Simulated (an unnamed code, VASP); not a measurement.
**Two plane-wave programs on AgBr3**

```
CELL_PARAMETERS angstrom
-2.00026 2.00026 8.46048
2.00026 -2.00026 8.46048
2.00026 2.00026 -8.46048
ATOMIC_POSITIONS crystal
Ag 0.00000 0.00000 0.00000
Br 0.50000 0.50000 0.00000
Br 0.25000 0.75000 0.50000
Br 0.75000 0.25000 0.50000
```

Alike in both runs: functional PBE; k mesh 16 × 16 × 16; occupations gaussian, width 0.1 eV; no spin polarisation.

The unnamed code relaxed the structure, and its values are those at the end. VASP's run is a single point on that final structure, the one shown.

|  | VASP | unnamed code |
| --- | --- | --- |
| version | VASP 6.6.1 | unnamed code |
| potentials or method | VASP PAW PBE potentials, release 64 (Ag, Br) | scalar-relativistic, plane waves, PAW |
| plane-wave cutoff (eV) | 520 | 420 |
| valence electrons in the cell | 32 | 40 |

|  | VASP | unnamed code | unnamed code less VASP |
| --- | --- | --- | --- |
| gap on the k mesh at the Fermi level (eV) | none | none | - |
| pressure (GPa) | 0.0 | 0.0 | +0.02 |

A gap of «none» marks a metal or a gap that the smearing closes. With one functional, cell and mesh, what is left measures potentials, basis and numerics. VASP's potentials hold 32 valence electrons a cell and the unnamed code's 40, so a difference there can come from the potentials and not from the codes.

Run times:

|  | unnamed code | VASP |
| --- | --- | --- |
| wall time | 145 s | not given |
| run on | 1 thread | 1 core |
| processor | Arm Neoverse V1 | Intel Xeon 8259CL |
| launch command | `dft run input.yaml --threads 1 --pin off --max-ram 2560MiB --backend cpu --events-out ev --progress --plain --runs-dir out` | `mpirun -np 1 vasp_std > vasp.out` |

Each run was timed once on a host shared with other jobs, which can slow it. The unnamed code's time covers its whole relaxation, of 2 steps. The unnamed code was a development build.
